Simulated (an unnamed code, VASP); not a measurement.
**Two plane-wave programs on MgO**

Contents of INCAR:

```
SYSTEM = MgO
PREC = Accurate
ENCUT = 520
EDIFF = 1E-6
ISMEAR = 0
SIGMA = 0.05
LREAL = .False.
LASPH = .True.
NELM = 60
ALGO = Normal
ISIF = 2
LWAVE = .False.
LCHARG = .False.
NBANDS = 26
```

File KPOINTS:

```
regular mesh
0
Gamma
  6 6 6
  0 0 0
```

POSCAR

```
MgO
1.0
    4.1607146133      0.0000000000      0.0000000000
    0.0000000000     -4.1607146133      0.0000000000
    0.0000000000      0.0000000000     -4.1607146133
Mg O
4 4
Direct
    0.0000000000      1.0000000000      1.0749871186
    0.5000000000      0.5000000000      1.0000000000
    0.5000000000      1.0000000000      0.5000000000
    0.0000000000      0.5000000000      0.5000000000
    0.5000000000      0.0000000000      0.0000000000
    0.0000000000      0.5000000000      0.0000000000
    0.0000000000      0.0000000000      0.5000000000
    0.5000000000      0.5000000000      0.5000000000
```

Input for the unnamed code:

```yaml
crystal:
  lattice:
    - [4.1607146133, 0.0, 0.0]
    - [0.0, -4.1607146133, 0.0]
    - [0.0, 0.0, -4.1607146133]
  atoms:
    - { symbol: Mg, position: [0.0, 1.0, 1.0749871186] }
    - { symbol: Mg, position: [0.5, 0.5, 1.0] }
    - { symbol: Mg, position: [0.5, 1.0, 0.5] }
    - { symbol: Mg, position: [0.0, 0.5, 0.5] }
    - { symbol: O, position: [0.5, 0.0, 0.0] }
    - { symbol: O, position: [0.0, 0.5, 0.0] }
    - { symbol: O, position: [0.0, 0.0, 0.5] }
    - { symbol: O, position: [0.5, 0.5, 0.5] }
basis:
  ecutwfc: 420
kpoints:
  mp_grid: { grid: [6, 6, 6] }
hamiltonian:
  xc: lda
  pseudopotentials: { kind: paw, paw: { folder: soft_1 } }
scf:
  occupations: { method: gaussian, width: 0.05 }
output:
  forces: true
  stress: true
  eigenvalues: true
```

Alike in both runs: task single point; functional LDA; k mesh 6 × 6 × 6; occupations gaussian, width 0.05 eV; no spin polarisation.

|  | VASP | unnamed code |
| --- | --- | --- |
| version | VASP 6.6.1 | unnamed code |
| potentials or method | VASP PAW LDA potentials, release 64 (Mg, O), cutoff 520 eV | scalar-relativistic, plane waves, PAW |
| valence electrons in the cell | 32 | 64 |

```tsv
	VASP	unnamed code	unnamed code less VASP
gap on the k mesh at the Fermi level (eV)	5.01	5.01	+0.003
least direct gap on the mesh (eV)	5.01	5.01	+0.003
pressure (GPa)	1.9	3.5	+1.65
traceless stress, the component that is largest in VASP (GPa)	6.94	6.63	-0.310
rms of the force components (eV/Å)	1.152	1.110	-0.0425
```

LDA's correlation is that of Perdew and Zunger in VASP and of Perdew and Wang (1992) in the unnamed code. Atom by atom the forces differ by 0.044 eV/Å (rms over components). VASP's potentials hold 32 valence electrons a cell and the unnamed code's 64, so a difference there can come from the potentials and not from the codes.

Cost of the runs:

|  | unnamed code | VASP |
| --- | --- | --- |
| wall time | 9.2 s | not given |
| run on | 2 threads | 1 core |
| processor | Arm Neoverse N1 | Intel Xeon Platinum 8488C (Sapphire Rapids) |
| launch command | `dft run input.yaml --threads 2 --pin off --max-ram 4096MiB --backend cpu --events-out ev --progress --plain --runs-dir out` | `mpirun -np 1 vasp_std > vasp.out` |

Each run was timed once on a host shared with other jobs, which can slow it. A run may also have computed things that aren't shown. The unnamed code was a development build. These times show the scale of the cost.
